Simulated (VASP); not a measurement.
# HPt16 in VASP: further runs

HPt16 is run at these levels: PBE; tasks: single point.

Everything below comes from runs of VASP 6.6.1. Logs are shortened: lines on timing, memory, paths and dates and some standing lists are left out, and cuts for length are marked.

### Step 1. The cell of the first run

The cell holds a slab with vacuum, 17 atoms: a = 5.549 Å, b = 5.549 Å, c = 19.797 Å, α = 90.00°, β = 90.00°, γ = 60.00°.

### Step 2. Single point, PBE

INCAR reads:

```
SYSTEM = HPt16
PREC = Accurate ; ENCUT = 400
EDIFF = 1E-6 ; ISMEAR = 0
SIGMA = 0.1 ; LREAL = .False.
LASPH = .True. ; NELM = 120
ALGO = Normal ; ISIF = 2
LWAVE = .False. ; LCHARG = .False.
GGA = PE ; NBANDS = 94
GGA_COMPAT = .False. ; NELMDL = -8
```

KPOINTS reads:

```
Automatic mesh
0
Gamma
  6 6 1
  0 0 0
```

POSCAR reads:

```
HPt16
1.0
    5.5493740200      0.0000000000      0.0000000000
    2.7746870100      4.8058988800      0.0000000000
    0.0000000000      0.0000000000     19.7965673700
Pt H
16 1
Direct
    0.0000000000      0.0000000000      0.3283397510
    0.5000000000      0.0000000000      0.3283397510
    0.0000000000      0.5000000000      0.3283397510
    0.5000000000      0.5000000000      0.3283397510
    0.1666666667      0.1666666667      0.4427799170
    0.6666666667      0.1666666667      0.4427799170
    0.1666666667      0.6666666667      0.4427799170
    0.6666666667      0.6666666667      0.4427799170
    0.8333333333      0.3333333333      0.5572200830
    0.3333333333      0.3333333333      0.5572200830
    0.8333333333      0.8333333333      0.5572200830
    0.3333333333      0.8333333333      0.5572200830
    0.0000000000      0.0000000000      0.6716602490
    0.5000000000      0.0000000000      0.6716602490
    0.0000000000      0.5000000000      0.6716602490
    0.5000000000      0.5000000000      0.6716602490
    0.1666666667      0.1666666667      0.7145969857
```

Potentials or basis: VASP PAW PBE potentials, release 64 (Pt, H).

Launch:

```
> cat potpaw_PBE.64/Pt/POTCAR potpaw_PBE.64/H/POTCAR > POTCAR
> mpirun -np 1 vasp_std > vasp.out
```

OUTCAR:

```text
SYSTEM = HPt16
   PREC = Accurate
   ENCUT = 400
   EDIFF = 1E-6
   ISMEAR = 0
   LREAL = .False.
   LASPH = .True.
   NELM = 120
   ISIF = 2
   GGA = PE
   NELMDL = -8

 ion  position               nearest neighbor table
   1  0.000  0.000  0.328-   6 2.77   5 2.77   7 2.77   2 2.77   2 2.77   3 2.77   4 2.77   3 2.77
                             4 2.77
   2  0.500  0.000  0.328-   5 2.77   6 2.77   8 2.77   1 2.77   1 2.77   3 2.77   4 2.77   4 2.77
                             3 2.77
   3  0.000  0.500  0.328-   8 2.77   7 2.77   5 2.77   4 2.77   4 2.77   1 2.77   2 2.77   2 2.77
                             1 2.77
   4  0.500  0.500  0.328-   7 2.77   8 2.77   6 2.77   3 2.77   3 2.77   1 2.77   2 2.77   1 2.77
                             2 2.77
   5  0.167  0.167  0.443-  10 2.77   2 2.77   9 2.77   1 2.77   3 2.77   6 2.77   6 2.77  12 2.77
                             7 2.77   8 2.77   7 2.77   8 2.77
   6  0.667  0.167  0.443-   9 2.77   1 2.77  10 2.77   2 2.77   4 2.77   5 2.77   5 2.77  11 2.77
                             7 2.77   8 2.77   8 2.77   7 2.77
   7  0.167  0.667  0.443-  12 2.77   4 2.77  11 2.77   3 2.77   1 2.77   8 2.77   8 2.77  10 2.77
                             5 2.77   6 2.77   6 2.77   5 2.77
   8  0.667  0.667  0.443-  11 2.77   3 2.77  12 2.77   4 2.77   2 2.77   7 2.77   7 2.77   9 2.77
                             5 2.77   6 2.77   5 2.77   6 2.77
   9  0.833  0.333  0.557-   6 2.77  16 2.77   5 2.77  15 2.77  13 2.77  10 2.77  10 2.77   8 2.77
                            11 2.77  12 2.77  11 2.77  12 2.77
  10  0.333  0.333  0.557-   5 2.77  15 2.77   6 2.77  16 2.77  14 2.77   9 2.77   9 2.77   7 2.77
                            11 2.77  12 2.77  12 2.77  11 2.77
  11  0.833  0.833  0.557-   8 2.77  14 2.77   7 2.77  13 2.77  15 2.77  12 2.77  12 2.77   6 2.77
                             9 2.77  10 2.77  10 2.77   9 2.77
  12  0.333  0.833  0.557-   7 2.77  13 2.77   8 2.77  14 2.77  16 2.77  11 2.77  11 2.77   5 2.77
                             9 2.77  10 2.77   9 2.77  10 2.77
  13  0.000  0.000  0.672-  17 1.81  12 2.77  11 2.77   9 2.77  14 2.77  14 2.77  15 2.77  16 2.77
                            15 2.77  16 2.77
  14  0.500  0.000  0.672-  17 1.81  11 2.77  12 2.77  10 2.77  13 2.77  13 2.77  15 2.77  16 2.77
                            16 2.77  15 2.77
  15  0.000  0.500  0.672-  17 1.81  10 2.77   9 2.77  11 2.77  16 2.77  16 2.77  13 2.77  14 2.77
                            14 2.77  13 2.77
  16  0.500  0.500  0.672-   9 2.77  10 2.77  12 2.77  15 2.77  15 2.77  13 2.77  14 2.77  13 2.77
                            14 2.77
  17  0.167  0.167  0.715-  14 1.81  13 1.81  15 1.81

  LATTYP: Found a hexagonal cell.
 ALAT       =     5.5493740231
 C/A-ratio  =     3.5673514324

  Lattice vectors:

 A1 = (  -2.7746870100,  -4.8058988800,   0.0000000000)
 A2 = (   5.5493740200,   0.0000000000,   0.0000000000)
 A3 = (   0.0000000000,   0.0000000000,  19.7965673700)

Analysis of symmetry for initial positions (statically):
=====================================================================
 Subroutine PRICEL returns:
 Original cell was already a primitive cell.

 Routine SETGRP: Setting up the symmetry group for a
 hexagonal supercell.

 Subroutine GETGRP returns: Found  6 space group operations
 (whereof  2 operations were pure point group operations)
 out of a pool of 24 trial point group operations.

The static configuration has the point symmetry C_1h.
 The point group associated with its full space group is C_3v.

Analysis of symmetry for dynamics (positions and initial velocities):
=====================================================================
 Subroutine PRICEL returns:
 Original cell was already a primitive cell.

 Routine SETGRP: Setting up the symmetry group for a
 hexagonal supercell.

 Subroutine GETGRP returns: Found  6 space group operations
 (whereof  2 operations were pure point group operations)
 out of a pool of 24 trial point group operations.

The dynamic configuration has the point symmetry C_1h.
 The point group associated with its full space group is C_3v.

 Subroutine INISYM returns: Found  6 space group operations
 (whereof  2 operations are pure point group operations),
 and found     1 'primitive' translations

----------------------------------------------------------------------------------------

                                     Primitive cell

  volume of cell :     527.9691

  direct lattice vectors                    reciprocal lattice vectors
     5.549374020  0.000000000  0.000000000     0.180200505 -0.104038810  0.000000000
     2.774687010  4.805898880  0.000000000     0.000000000  0.208077620  0.000000000
[... 53 lines left out ...]

  Cartesian coordinates                     Fractional coordinates (reciprocal lattice)
     0.030033417 -0.017339802  0.000000000     0.166666667  0.000000000  0.000000000
     0.000000000  0.034679603  0.000000000     0.000000000  0.166666667  0.000000000
     0.000000000  0.000000000  0.050513808     0.000000000  0.000000000  1.000000000

  Length of vectors
     0.034679603  0.034679603  0.050513808

  Shift w.r.t. Gamma in fractional coordinates (k-lattice)
     0.000000000  0.000000000  0.000000000

 Subroutine IBZKPT returns following result:
 ===========================================

 Found      7 irreducible k-points:

 Following reciprocal coordinates:
            Coordinates               Weight
  0.000000  0.000000  0.000000      1.000000
  0.166667 -0.000000  0.000000      6.000000
  0.333333 -0.000000  0.000000      6.000000
  0.500000  0.000000  0.000000      3.000000
  0.333333  0.166667  0.000000      6.000000
  0.500000  0.166667  0.000000     12.000000
 -0.333333  0.333333  0.000000      2.000000
   k-points           NKPTS =      7   k-points in BZ     NKDIM =      7   number of bands    NBANDS=     94
   number of dos      NEDOS =    301   number of ions     NIONS =     17
   total plane-waves  NPLWV = 181440
   dimension x,y,z NGX =    36 NGY =   36 NGZ =  140
   dimension x,y,z NGXF=    72 NGYF=   72 NGZF=  280
   ions per type =              16   1
   NGX,Y,Z   is equivalent  to a cutoff of  10.78, 10.78, 11.76 a.u.
   NGXF,Y,Z  is equivalent  to a cutoff of  21.57, 21.57, 23.51 a.u.
 SYSTEM =  HPt16
   PREC   = accura    normal or accurate (medium, high low for compatibility)
   ISTART =      0    job   : 0-new  1-cont  2-samecut
   ICHARG =      2    charge: 1-file 2-atom 10-const
   ISPIN  =      1    spin polarized calculation?
   LNONCOLLINEAR =      F non collinear calculations
   LSORBIT =      F    spin-orbit coupling
   LASPH  =      T    aspherical Exc in radial PAW
   ENCUT  =  400.0 eV  29.40 Ry    5.42 a.u.   9.05  9.05 32.28*2*pi/ulx,y,z
   NELM   =    120;   NELMIN=  2; NELMDL= -8     # of ELM steps
   EDIFF  = 0.1E-05   stopping-criterion for ELM
   LREAL  =      F    real-space projection
   EDIFFG = 0.1E-04   stopping-criterion for IOM
   NSW    =      0    number of steps for IOM
   IBRION =     -1    ionic relax: 0-MD 1-quasi-New 2-CG
   NFREE  =      0    steps in history (QN), initial steepest desc. (CG)
   ISIF   =      2    stress and relaxation
   ISYM   =      2    0-nonsym 1-usesym 2-fastsym
   POTIM  = 0.5000    time-step for ionic-motion
   TEBEG  =    0.0;   TEEND  =   0.0 temperature during run
   PSTRESS=    0.0 pullay stress
   NELECT =     161.0000    total number of electrons
   NUPDOWN=      -1.0000    fix difference up-down
   EMIN   =  10.00;   EMAX   =-10.00  energy-range for DOS
   EFERMI =   0.00;   METHOD = LEGACY
   ISMEAR =     0;   SIGMA  =   0.10  broadening in eV -4-tet -1-fermi 0-gaus
   EFERMI_NEDOS =   21; number of points for ismear=-14 and -15
   IALGO  =     38    algorithm
   IMIX   =      4    mixing-type and parameters
     AMIX     =   0.40;   BMIX     =  1.00
     AMIX_MAG =   1.60;   BMIX_MAG =  1.00
  volume/ion in A,a.u.               =      31.06       209.58
  Fermi-wavevector in a.u.,A,eV,Ry     =   1.101913  2.082314 16.520359  1.214212
  Thomas-Fermi vector in A             =   2.238348
   LORBIT       =      0    0 simple, 1 ext, 2 COOP (PROOUT), +10 PAW based schemes
   GGA     = PE    functional components
   LHFCALC =     F    Hartree Fock is set to
   AEXX    =    0.0000 exact exchange contribution
   IVDW    =     0    specifies the selected vdW correction
   LEPSILON=     F    determine dielectric tensor
   LRPA    =     F    only Hartree local field effects (RPA)
 non-spin polarized calculation
 Gauss-broadening in eV      SIGMA  =   0.10
  energy-cutoff  :      400.00
  volume of cell :      527.97
 maximum number of plane-waves:      9645
   NGX = 19   NGY = 19   NGZ = 65

 number of electron     161.0000010 magnetization

 Free energy of the ion-electron system (eV)
  ---------------------------------------------------
  ext. energy  EPLUGINS =         0.00000000
  ---------------------------------------------------
  free energy    TOTEN  =       -96.65544354 eV

  energy without entropy =      -96.52732597  energy(sigma->0) =      -96.59138475

 E-fermi :   2.1046     XC(G=0):  -7.1095

 val. band max:        2.1039045355   @ k =   0.3333  -0.0000   0.0000
 cond. band min:       2.1198976051   @ k =   0.5000   0.0000   0.0000
 fundamental gap:      0.0159930695
 Fermi energy:         2.1045653792

 k-point     1 :       0.0000    0.0000    0.0000
  band No.  band energies     occupation
      1      -7.6473      2.00000
      2      -6.7765      2.00000
      3      -5.7684      2.00000
      4      -4.9860      2.00000
      5      -4.8022      2.00000
      6      -4.7394      2.00000
[... 654 lines left out ...]
     91       4.9482      0.00000
     92       5.0352      0.00000
 [bands above 92 left out]

------------------------ aborting loop because EDIFF is reached ----------------------------------------

  FORCE on cell =-STRESS in cart. coord.  units (eV):
  Direction    XX          YY          ZZ          XY          YZ          ZX
  --------------------------------------------------------------------------------------
  -------------------------------------------------------------------------------------
  Total       -2.5976082     -2.5976082     11.6041735      0.0000000      0.0000000      0.0000000
  in kB       -7.8827130     -7.8827130     35.2140746      0.0000000      0.0000000      0.0000000
  external PRESSURE =       6.4828829 kB  Pullay stress =       0.0000000 kB

 VOLUME and BASIS-vectors are now :
 -----------------------------------------------------------------------------
  energy-cutoff  :      400.00
  volume of cell :      527.97
      direct lattice vectors                 reciprocal lattice vectors
     5.549374020  0.000000000  0.000000000     0.180200505 -0.104038810  0.000000000
     2.774687010  4.805898880  0.000000000     0.000000000  0.208077620  0.000000000
     0.000000000  0.000000000 19.796567370     0.000000000  0.000000000  0.050513808

 POSITION                                       TOTAL-FORCE (eV/Angst)
 -----------------------------------------------------------------------------------
      0.00000      0.00000      6.50000         0.008802      0.005082     -0.416838
      2.77469      0.00000      6.50000        -0.008802      0.005082     -0.416838
      1.38734      2.40295      6.50000        -0.000000     -0.010164     -0.416838
      4.16203      2.40295      6.50000         0.000000     -0.000000     -0.486227
      1.38734      0.80098      8.76552        -0.000000     -0.000000      0.227878
      4.16203      0.80098      8.76552        -0.000000      0.028219      0.147719
[... 9 lines left out ...]
      4.16203      2.40295     13.29657         0.000000     -0.000000      0.302918
      1.38734      0.80098     14.14657         0.000000     -0.000000      0.488823
 -----------------------------------------------------------------------------------
    total drift:                                0.000001      0.000001      0.000061

  FREE ENERGIE OF THE ION-ELECTRON SYSTEM (eV)
  ---------------------------------------------------
  free  energy   TOTEN  =       -96.6554435370 eV

  energy  without entropy=      -96.5273259697  energy(sigma->0) =      -96.59138475
```

It took 18 min on 1 thread of Oxide Virtual Turin-like, shared host; peak memory 0.49 GiB.

What came out:

* Free energy: -96.6554 eV
* Largest force: 0.945 eV/Å
* Band gap on the k mesh: zero (an odd number of electrons rules out a gap without spin polarisation)

Forces on the atoms (eV/Å):
```
Pt   0.009  0.005 -0.417
Pt  -0.009  0.005 -0.417
Pt   0.000 -0.010 -0.417
Pt   0.000  0.000 -0.486
Pt   0.000  0.000  0.228
Pt   0.000  0.028  0.148
Pt   0.024 -0.014  0.148
Pt  -0.024 -0.014  0.148
Pt  -0.042  0.024 -0.359
Pt   0.042  0.024 -0.359
Pt   0.000  0.000 -0.112
Pt   0.000 -0.048 -0.359
Pt  -0.701 -0.405  0.488
Pt   0.701 -0.405  0.488
Pt   0.000  0.809  0.488
Pt   0.000  0.000  0.303
H    0.000  0.000  0.489
```

Caveat: there is no dipole correction, which matters where the two faces differ; spin-orbit coupling is left out, which moves the levels of the heavy elements.

### Step 3. Single point, PBE

INCAR reads:

```
ALGO     = Normal         # electronic algorithm
EDIFF    = 1E-6           # SCF threshold, eV
ENCUT    = 400            # plane-wave cutoff, eV
GGA      = PE             # functional
GGA_COMPAT= F            
ISIF     = 2              # what is computed and relaxed
ISMEAR   = 0              # smearing method
LASPH    = T              # aspherical terms in the spheres
LCHARG   = F              # write CHGCAR
LREAL    = F              # projectors in reciprocal space
LWAVE    = F              # write WAVECAR
NBANDS   = 94             # bands
NELM     = 120            # most SCF steps
NELMDL   = -8           
PREC     = Accurate       # precision mode
SIGMA    = 0.1            # smearing width, eV
```

KPOINTS reads:

```
k-points
0
Gamma
  6 6 1
```

POSCAR, as its differences from that of step 2:

```diff
@@ -24,2 +24,2 @@
     0.5000000000      0.5000000000      0.6716602490
-    0.1666666667      0.1666666667      0.7145969857
+    0.1666666667      0.1666666667      0.7246997473
```

Potentials or basis: VASP PAW PBE potentials, release 64 (Pt, H).

Launch:

```
> cat potpaw_PBE.64/Pt/POTCAR potpaw_PBE.64/H/POTCAR > POTCAR
> mpirun -np 1 vasp_std > vasp.out
```

OUTCAR:

```text
EDIFF = 1E-6
   ENCUT = 400
   GGA = PE
   ISIF = 2
   ISMEAR = 0
   LASPH = T
   LREAL = F
   NELM = 120
   NELMDL = -8
   PREC = Accurate

 ion  position               nearest neighbor table
   1  0.000  0.000  0.328-   6 2.77   5 2.77   7 2.77   2 2.77   2 2.77   3 2.77   4 2.77   3 2.77
                             4 2.77
   2  0.500  0.000  0.328-   5 2.77   6 2.77   8 2.77   1 2.77   1 2.77   3 2.77   4 2.77   4 2.77
                             3 2.77
   3  0.000  0.500  0.328-   8 2.77   7 2.77   5 2.77   4 2.77   4 2.77   1 2.77   2 2.77   2 2.77
                             1 2.77
   4  0.500  0.500  0.328-   7 2.77   8 2.77   6 2.77   3 2.77   3 2.77   1 2.77   2 2.77   1 2.77
                             2 2.77
[... 904 lines left out ...]
  in kB      -11.7598204    -11.7598204     31.2565790      0.0000000      0.0000000      0.0000000
  external PRESSURE =       2.5789794 kB  Pullay stress =       0.0000000 kB

 VOLUME and BASIS-vectors are now :
 -----------------------------------------------------------------------------
  energy-cutoff  :      400.00
  volume of cell :      527.97
      direct lattice vectors                 reciprocal lattice vectors
     5.549374020  0.000000000  0.000000000     0.180200505 -0.104038810  0.000000000
     2.774687010  4.805898880  0.000000000     0.000000000  0.208077620  0.000000000
     0.000000000  0.000000000 19.796567370     0.000000000  0.000000000  0.050513808

 POSITION                                       TOTAL-FORCE (eV/Angst)
 -----------------------------------------------------------------------------------
      0.00000      0.00000      6.50000         0.008784      0.005071     -0.412178
      2.77469      0.00000      6.50000        -0.008784      0.005071     -0.412178
      1.38734      2.40295      6.50000        -0.000000     -0.010142     -0.412178
      4.16203      2.40295      6.50000        -0.000000      0.000000     -0.506096
      1.38734      0.80098      8.76552        -0.000000     -0.000000      0.234749
      4.16203      0.80098      8.76552        -0.000000      0.040429      0.147010
[... 9 lines left out ...]
      4.16203      2.40295     13.29657        -0.000000      0.000000      0.295136
      1.38734      0.80098     14.34657        -0.000000     -0.000000     -0.468078
 -----------------------------------------------------------------------------------
    total drift:                                0.000001      0.000001     -0.000011

  FREE ENERGIE OF THE ION-ELECTRON SYSTEM (eV)
  ---------------------------------------------------
  free  energy   TOTEN  =       -96.6566276268 eV

  energy  without entropy=      -96.5274182539  energy(sigma->0) =      -96.59202294
```

OSZICAR:

```text
N       E                     dE             d eps       ncg     rms          rms(c)
DAV:   1     0.964946019714E+03    0.96495E+03   -0.65378E+04  1324   0.123E+03
DAV:   2    -0.373602439251E+02   -0.10023E+04   -0.94220E+03  1562   0.280E+02
DAV:   3    -0.100102018461E+03   -0.62742E+02   -0.56647E+02  1624   0.623E+01
[... 27 lines left out ...]
DAV:  31    -0.966566121113E+02   -0.21424E-04   -0.97471E-07   890   0.368E-03    0.413E-03
DAV:  32    -0.966566196112E+02   -0.74998E-05   -0.28534E-07   802   0.215E-03    0.252E-03
DAV:  33    -0.966566251100E+02   -0.54988E-05   -0.25464E-07   798   0.187E-03    0.985E-04
DAV:  34    -0.966566270707E+02   -0.19607E-05   -0.12693E-07   766   0.123E-03    0.634E-04
DAV:  35    -0.966566276268E+02   -0.55609E-06   -0.50954E-08   732   0.471E-04
   1 F= -.96656628E+02 E0= -.96592023E+02  d E =-.129209E+00
```

stdout:

```text
POSCAR found type information on POSCAR PtH
 POSCAR found :  2 types and      17 ions
 scaLAPACK will be used
 -----------------------------------------------------------------------------
|                                                                             |
|                                                                             |
|     You have a (more or less) 'large supercell' and for larger cells it     |
|     might be more efficient to use real-space projection operators.         |
|     Therefore, try LREAL= Auto in the INCAR file.                           |
|     Mind: For very accurate calculation, you might also keep the            |
|     reciprocal projection scheme (i.e. LREAL=.FALSE.).                      |
|                                                                             |
 -----------------------------------------------------------------------------

 LDA part: xc-table for (Slater+PW92), standard interpolation
 POSCAR, INCAR and KPOINTS ok, starting setup
 FFT: planning ... GRIDC
 FFT: planning ... GRID_SOFT
 FFT: planning ... GRID
 WAVECAR not read
 entering main loop
```

Run time: 19 min. Hardware: 1 thread of Oxide Virtual Turin-like, shared host; peak memory 0.48 GiB.

Results:

| Quantity | Value |
| --- | --- |
| Free energy | -96.6566 eV |
| Largest force | 0.820 eV/Å |
| Band gap on the k mesh | zero (an odd number of electrons rules out a gap without spin polarisation) |

Forces on the atoms (eV/Å):
```
Pt   0.009  0.005 -0.412
Pt  -0.009  0.005 -0.412
Pt   0.000 -0.010 -0.412
Pt   0.000  0.000 -0.506
Pt   0.000  0.000  0.235
Pt   0.000  0.040  0.147
Pt   0.035 -0.020  0.147
Pt  -0.035 -0.020  0.147
Pt  -0.035  0.020 -0.344
Pt   0.035  0.020 -0.344
Pt   0.000  0.000  0.026
Pt   0.000 -0.040 -0.344
Pt  -0.288 -0.166  0.749
Pt   0.288 -0.166  0.749
Pt   0.000  0.333  0.749
Pt   0.000  0.000  0.295
H    0.000  0.000 -0.468
```

Caveat: there is no dipole correction, which matters where the two faces differ; spin-orbit coupling is left out, which moves the levels of the heavy elements.
